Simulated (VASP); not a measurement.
# Te2Pb (P1) in VASP: single point with PBE

Aim: the single point of Te2Pb with PBE.

All numbers are computed with VASP 6.6.1; they aren't measurements. Logs are shortened: lines on timing, memory, paths and dates and some standing lists are left out, and cuts for length are marked.

## Step 1: The cell of the first run

The typed cell holds 3 atoms: a = 5.369 Å, b = 5.369 Å, c = 5.369 Å, α = 60.00°, β = 60.00°, γ = 60.00°.

## Step 2: Single point, PBE

Input file INCAR:

```
PREC = Accurate
ENCUT = 520
EDIFF = 1E-6
ISMEAR = -1
SIGMA = 0.086
LREAL = F
LASPH = T
NELM = 80
ALGO = Normal
ISIF = 2
LWAVE = F
LCHARG = T
GGA = PE
LELF = T
LVHAR = T
NBANDS = 20
```

Input file KPOINTS:

```
Automatic mesh
0
Gamma
  4 4 4
```

Input file POSCAR:

```
Te2Pb
1.0
    0.0000000000      3.7966139269      3.7966139269
    3.7966139269      0.0000000000      3.7966139269
    3.7966139269      3.7966139269      0.0000000000
Pb Te
1 2
Direct
   -0.0077185883     -0.0067461429      0.0070772274
    0.2470252488      0.2587406881      0.2354185907
    0.7633903673      0.7648830131      0.7361339746
```

Potentials or basis: VASP PAW PBE potentials, release 64 (Pb_d, Te).

The run is started by

```
$ cat potpaw_PBE.64/Pb_d/POTCAR potpaw_PBE.64/Te/POTCAR > POTCAR
$ mpirun -np 1 vasp_std > vasp.out
```

OUTCAR:

```text
PREC = Accurate
   ENCUT = 520
   EDIFF = 1E-6
   ISMEAR = -1
   LREAL = F
   LASPH = T
   NELM = 80
   ISIF = 2
   GGA = PE

 ion  position               nearest neighbor table
   1  0.992  0.993  0.007-   3 3.20   3 3.20   2 3.22   2 3.27   2 3.28   3 3.38   2 3.38   3 3.39

   2  0.247  0.259  0.235-   1 3.22   1 3.27   1 3.28   1 3.38
   3  0.763  0.765  0.736-   1 3.20   1 3.20   1 3.38   1 3.39

  LATTYP: Found a face centered cubic cell.
 ALAT       =     7.5932278538

  Lattice vectors:

 A1 = (   0.0000000000,   3.7966139269,   3.7966139269)
 A2 = (   3.7966139269,   0.0000000000,   3.7966139269)
 A3 = (   3.7966139269,   3.7966139269,   0.0000000000)

Analysis of symmetry for initial positions (statically):
=====================================================================
 Subroutine PRICEL returns:
 Original cell was already a primitive cell.

 Routine SETGRP: Setting up the symmetry group for a
 face centered cubic supercell.

 Subroutine GETGRP returns: Found  1 space group operations
 (whereof  1 operations were pure point group operations)
 out of a pool of 48 trial point group operations.

The static configuration has the point symmetry C_1 .

Analysis of symmetry for dynamics (positions and initial velocities):
=====================================================================
 Subroutine PRICEL returns:
 Original cell was already a primitive cell.

 Routine SETGRP: Setting up the symmetry group for a
 face centered cubic supercell.

 Subroutine GETGRP returns: Found  1 space group operations
 (whereof  1 operations were pure point group operations)
 out of a pool of 48 trial point group operations.

The dynamic configuration has the point symmetry C_1 .

 Subroutine INISYM returns: Found  1 space group operations
 (whereof  1 operations are pure point group operations),
 and found     1 'primitive' translations

----------------------------------------------------------------------------------------

                                     Primitive cell

  volume of cell :     109.4509

  direct lattice vectors                    reciprocal lattice vectors
     0.000000000  3.796613927  3.796613927    -0.131696298  0.131696298  0.131696298
     3.796613927  0.000000000  3.796613927     0.131696298 -0.131696298  0.131696298
     3.796613927  3.796613927  0.000000000     0.131696298  0.131696298 -0.131696298

  length of vectors
     5.369222907  5.369222907  5.369222907     0.228104680  0.228104680  0.228104680

  position of ions in fractional coordinates (direct lattice)
     0.992281412  0.993253857  0.007077227
     0.247025249  0.258740688  0.235418591
     0.763390367  0.764883013  0.736133975

  ion indices of the primitive-cell ions
   primitive index   ion index
                 1           1
                 2           2
                 3           3

----------------------------------------------------------------------------------------

 KPOINTS: Automatic mesh

Automatic generation of k-mesh.
 Grid dimensions read from file:
 generate k-points for:    4    4    4

 Generating k-lattice:

  Cartesian coordinates                     Fractional coordinates (reciprocal lattice)
    -0.032924075  0.032924075  0.032924075     0.250000000  0.000000000  0.000000000
     0.032924075 -0.032924075  0.032924075     0.000000000  0.250000000  0.000000000
     0.032924075  0.032924075 -0.032924075     0.000000000  0.000000000  0.250000000

  Length of vectors
     0.057026170  0.057026170  0.057026170

  Shift w.r.t. Gamma in fractional coordinates (k-lattice)
     0.000000000  0.000000000  0.000000000

 Subroutine IBZKPT returns following result:
 ===========================================

 Found     36 irreducible k-points:

 Following reciprocal coordinates:
            Coordinates               Weight
  0.000000  0.000000  0.000000      1.000000
  0.250000  0.000000  0.000000      2.000000
  0.000000  0.250000  0.000000      2.000000
  0.000000  0.000000  0.250000      2.000000
  0.250000  0.250000  0.250000      2.000000
  0.500000  0.000000  0.000000      1.000000
[... 16 lines left out ...]
  0.250000  0.500000  0.500000      2.000000
  0.500000  0.000000  0.250000      2.000000
 [... further k-points ...]
   k-points           NKPTS =     36   k-points in BZ     NKDIM =     36   number of bands    NBANDS=     20
   number of dos      NEDOS =    301   number of ions     NIONS =      3
   total plane-waves  NPLWV =  64000
   dimension x,y,z NGX =    40 NGY =   40 NGZ =   40
   dimension x,y,z NGXF=    80 NGYF=   80 NGZF=   80
   ions per type =               1   2
   NGX,Y,Z   is equivalent  to a cutoff of  12.39, 12.39, 12.39 a.u.
   NGXF,Y,Z  is equivalent  to a cutoff of  24.77, 24.77, 24.77 a.u.
 SYSTEM =  unknown system
   PREC   = accura    normal or accurate (medium, high low for compatibility)
   ISTART =      0    job   : 0-new  1-cont  2-samecut
   ICHARG =      2    charge: 1-file 2-atom 10-const
   ISPIN  =      1    spin polarized calculation?
   LNONCOLLINEAR =      F non collinear calculations
   LSORBIT =      F    spin-orbit coupling
   LASPH  =      T    aspherical Exc in radial PAW
   ENCUT  =  520.0 eV  38.22 Ry    6.18 a.u.   9.98  9.98  9.98*2*pi/ulx,y,z
   NELM   =     80;   NELMIN=  2; NELMDL= -5     # of ELM steps
   EDIFF  = 0.1E-05   stopping-criterion for ELM
   LREAL  =      F    real-space projection
   EDIFFG = 0.1E-04   stopping-criterion for IOM
   NSW    =      0    number of steps for IOM
   IBRION =     -1    ionic relax: 0-MD 1-quasi-New 2-CG
   NFREE  =      0    steps in history (QN), initial steepest desc. (CG)
   ISIF   =      2    stress and relaxation
   ISYM   =      2    0-nonsym 1-usesym 2-fastsym
   POTIM  = 0.5000    time-step for ionic-motion
   TEBEG  =    0.0;   TEEND  =   0.0 temperature during run
   PSTRESS=    0.0 pullay stress
   NELECT =      26.0000    total number of electrons
   NUPDOWN=      -1.0000    fix difference up-down
   EMIN   =  10.00;   EMAX   =-10.00  energy-range for DOS
   EFERMI =   0.00;   METHOD = LEGACY
   ISMEAR =    -1;   SIGMA  =   0.09  broadening in eV -4-tet -1-fermi 0-gaus
   EFERMI_NEDOS =   21; number of points for ismear=-14 and -15
   IALGO  =     38    algorithm
   IMIX   =      4    mixing-type and parameters
     AMIX     =   0.40;   BMIX     =  1.00
     AMIX_MAG =   1.60;   BMIX_MAG =  1.00
  volume/ion in A,a.u.               =      36.48       246.20
  Fermi-wavevector in a.u.,A,eV,Ry     =   1.013895  1.915983 13.986550  1.027982
  Thomas-Fermi vector in A             =   2.147090
   LORBIT       =      0    0 simple, 1 ext, 2 COOP (PROOUT), +10 PAW based schemes
   GGA     = PE    functional components
   LHFCALC =     F    Hartree Fock is set to
   AEXX    =    0.0000 exact exchange contribution
   IVDW    =     0    specifies the selected vdW correction
   LEPSILON=     F    determine dielectric tensor
   LRPA    =     F    only Hartree local field effects (RPA)
 non-spin polarized calculation
  energy-cutoff  :      520.00
  volume of cell :      109.45
 maximum number of plane-waves:      2996
   NGX = 19   NGY = 19   NGZ = 19

 number of electron      26.0000000 magnetization

 Free energy of the ion-electron system (eV)
  ---------------------------------------------------
  ext. energy  EPLUGINS =         0.00000000
  ---------------------------------------------------
  free energy    TOTEN  =        -9.62106795 eV

  energy without entropy =       -9.54068292  energy(sigma->0) =       -9.58087544

 E-fermi :   4.6969     XC(G=0):  -8.8281

 val. band max:        4.6134436496   @ k =   0.2500   0.2500   0.0000
 cond. band min:       4.7298426717   @ k =   0.2500   0.0000   0.0000
 fundamental gap:      0.1163990221
 Fermi energy:         4.6969063304

 k-point     1 :       0.0000    0.0000    0.0000
  band No.  band energies     occupation
      1     -11.8566      2.00000
      2     -11.8542      2.00000
      3     -11.8519      2.00000
      4     -11.8258      2.00000
      5     -11.8246      2.00000
      6      -7.3316      2.00000
[... 12 lines left out ...]
     19       9.9368      0.00000
     20      10.3091      0.00000

 k-point     2 :       0.2500    0.0000    0.0000
  band No.  band energies     occupation
      1     -11.8593      2.00000
      2     -11.8533      2.00000
      3     -11.8515      2.00000
      4     -11.8258      2.00000
      5     -11.8246      2.00000
      6      -6.9750      2.00000
[... 12 lines left out ...]
     19      11.1434      0.00000
     20      11.5783      0.00000

 k-point     3 :       0.0000    0.2500    0.0000
  band No.  band energies     occupation
      1     -11.8603      2.00000
      2     -11.8533      2.00000
      3     -11.8504      2.00000
      4     -11.8258      2.00000
      5     -11.8245      2.00000
      6      -6.9698      2.00000
[... 12 lines left out ...]
     19      11.1547      0.00000
     20      11.5361      0.00000

 k-point     4 :       0.0000    0.0000    0.2500
  band No.  band energies     occupation
      1     -11.8606      2.00000
      2     -11.8533      2.00000
      3     -11.8498      2.00000
      4     -11.8257      2.00000
      5     -11.8246      2.00000
      6      -6.9674      2.00000
[... 12 lines left out ...]
     19      11.1646      0.00000
     20      11.5123      0.00000

 k-point     5 :       0.2500    0.2500    0.2500
  band No.  band energies     occupation
      1     -11.8623      2.00000
      2     -11.8513      2.00000
      3     -11.8494      2.00000
      4     -11.8257      2.00000
      5     -11.8246      2.00000
      6      -6.9601      2.00000
[... 12 lines left out ...]
     19      11.1598      0.00000
     20      11.4661      0.00000

 k-point     6 :       0.5000    0.0000    0.0000
  band No.  band energies     occupation
      1     -11.8651      2.00000
      2     -11.8512      2.00000
      3     -11.8499      2.00000
      4     -11.8255      2.00000
      5     -11.8243      2.00000
      6      -6.2140      2.00000
[... 12 lines left out ...]
     19      11.4939      0.00000
     20      11.6602      0.00000

 k-point     7 :       0.0000    0.5000    0.0000
  band No.  band energies     occupation
      1     -11.8661      2.00000
      2     -11.8512      2.00000
      3     -11.8487      2.00000
      4     -11.8254      2.00000
      5     -11.8241      2.00000
      6      -6.1577      2.00000
[... 12 lines left out ...]
     19      11.4479      0.00000
     20      11.6409      0.00000
[... 277 lines left out ...]
 k-point    20 :       0.5000    0.5000    0.2500
  band No.  band energies     occupation
      1     -11.8672      2.00000
      2     -11.8521      2.00000
      3     -11.8451      2.00000
      4     -11.8270      2.00000
      5     -11.8235      2.00000
      6      -6.1658      2.00000
[... 12 lines left out ...]
     19      11.7781      0.00000
     20      12.3906      0.00000

 k-point    21 :       0.0000    0.2500    0.5000
  band No.  band energies     occupation
      1     -11.8665      2.00000
      2     -11.8510      2.00000
      3     -11.8472      2.00000
      4     -11.8262      2.00000
      5     -11.8242      2.00000
      6      -6.1704      2.00000
[... 12 lines left out ...]
     19      11.7764      0.00000
     20      12.4706      0.00000

 k-point    22 :      -0.2500    0.2500   -0.2500
  band No.  band energies     occupation
      1     -11.8645      2.00000
      2     -11.8545      2.00000
      3     -11.8459      2.00000
      4     -11.8262      2.00000
      5     -11.8242      2.00000
      6      -6.1819      2.00000
[... 12 lines left out ...]
     19      11.9165      0.00000
     20      12.3764      0.00000

 k-point    23 :       0.2500    0.5000    0.5000
  band No.  band energies     occupation
      1     -11.8674      2.00000
      2     -11.8503      2.00000
      3     -11.8464      2.00000
      4     -11.8263      2.00000
      5     -11.8241      2.00000
      6      -6.1535      2.00000
[... 12 lines left out ...]
     19      11.7148      0.00000
     20      12.4409      0.00000

 k-point    24 :       0.5000    0.0000    0.2500
  band No.  band energies     occupation
      1     -11.8660      2.00000
      2     -11.8511      2.00000
      3     -11.8480      2.00000
      4     -11.8262      2.00000
      5     -11.8243      2.00000
      6      -6.1927      2.00000
[... 12 lines left out ...]
     19      11.8055      0.00000
     20      12.4854      0.00000

 [... further k-points ...]

------------------------ aborting loop because EDIFF is reached ----------------------------------------

  FORCE on cell =-STRESS in cart. coord.  units (eV):
  Direction    XX          YY          ZZ          XY          YZ          ZX
  --------------------------------------------------------------------------------------
  -------------------------------------------------------------------------------------
  Total        0.4576565      0.4260101      0.4008213      0.4017127      0.1049892      0.2912681
  in kB        6.6993231      6.2360721      5.8673504      5.8803995      1.5368662      4.2636762
  external PRESSURE =       6.2675819 kB  Pullay stress =       0.0000000 kB

 VOLUME and BASIS-vectors are now :
 -----------------------------------------------------------------------------
  energy-cutoff  :      520.00
  volume of cell :      109.45
      direct lattice vectors                 reciprocal lattice vectors
     0.000000000  3.796613927  3.796613927    -0.131696298  0.131696298  0.131696298
     3.796613927  0.000000000  3.796613927     0.131696298 -0.131696298  0.131696298
     3.796613927  3.796613927  0.000000000     0.131696298  0.131696298 -0.131696298

 POSITION                                       TOTAL-FORCE (eV/Angst)
 -----------------------------------------------------------------------------------
      3.79787      3.79418      7.53831         0.000959     -0.048830      0.218138
      1.87613      1.83165      1.92020         0.026990      0.094181     -0.014434
      5.69878      5.69312      5.80226        -0.027949     -0.045351     -0.203704
 -----------------------------------------------------------------------------------
    total drift:                               -0.000003      0.000054     -0.000185

  FREE ENERGIE OF THE ION-ELECTRON SYSTEM (eV)
  ---------------------------------------------------
  free  energy   TOTEN  =        -9.6210679539 eV

  energy  without entropy=       -9.5406829223  energy(sigma->0) =       -9.58087544
```

Wall time 40 s (1 thread of AMD EPYC 9R45 (Zen 5), shared host); peak memory 0.24 GiB.

Results:

- Free energy: -9.6211 eV
- Pressure: 0.6 GPa
- Largest force: 0.224 eV/Å
- Band gap on the k mesh: zero (band 13 reaches 5.47 eV, above the bottom of band 14 at 3.81 eV)

Forces in eV/Å, atoms in the order of the input:
```
Pb   0.001 -0.049  0.218
Te   0.027  0.094 -0.014
Te  -0.028 -0.045 -0.204
```

Stress tensor (GPa, compression positive):
```
0.67 0.59 0.43
0.59 0.62 0.15
0.43 0.15 0.59
```

Caveat: spin-orbit coupling is left out, which moves the levels of the heavy elements.
